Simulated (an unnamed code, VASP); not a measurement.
One calculation of Ti3H, two programs

```
Ti H
1.0
     4.60374    0.00000    0.00000
    -2.30187    3.98696    0.00000
     0.00000    0.00000   22.49682
Ti H
6 2
Direct
  0.66667 0.33333 0.17780
  0.33333 0.66667 0.21957
  0.00000 0.00000 0.26135
  0.66667 0.33333 0.29805
  0.33333 0.66667 0.33046
  0.00000 0.00000 0.37769
  0.42941 0.00000 0.49326
  0.57059 0.00000 0.49326
```

Alike in both runs: task single point; functional PBE; k mesh 6 × 6 × 1; occupations gaussian, width 0.1 eV; no spin polarisation.

|  | VASP | unnamed code |
| --- | --- | --- |
| version | VASP 6.6.1 | unnamed code |
| potentials or method | VASP PAW PBE potentials, release 64 (Ti_sv, H) | scalar-relativistic, plane waves, PAW |
| plane-wave cutoff (eV) | 520 | 420 |
| valence electrons in the cell | 74 | 74 |

VASP gave:

| Item | Value |
| --- | --- |
| gap on the k mesh at the Fermi level (eV) | none |
| rms of the force components (eV/Å) | 1.416 |

Question: Which values does the unnamed code return?

Answer: gap on the k mesh at the Fermi level (eV): none; rms of the force components (eV/Å): 1.406.

Atom by atom the forces differ by 0.011 eV/Å (rms over components). A gap of «none» marks a metal or a gap that the smearing closes.

Run times:

|  | VASP | unnamed code |
| --- | --- | --- |
| wall time | not given | 41 s |
| run on | 1 core | 1 thread |
| processor | AMD EPYC 7R13 | Arm Neoverse V1 |
| launch command | `mpirun -np 1 vasp_std > vasp.out` | `dft run input.yaml --threads 1 --pin off --max-ram 3072MiB --backend cpu --events-out ev --progress --plain --runs-dir out` |

Each run was timed once on a host shared with other jobs, which can slow it. A run may also have computed things that aren't shown. The unnamed code was a development build. These times show the scale of the cost.
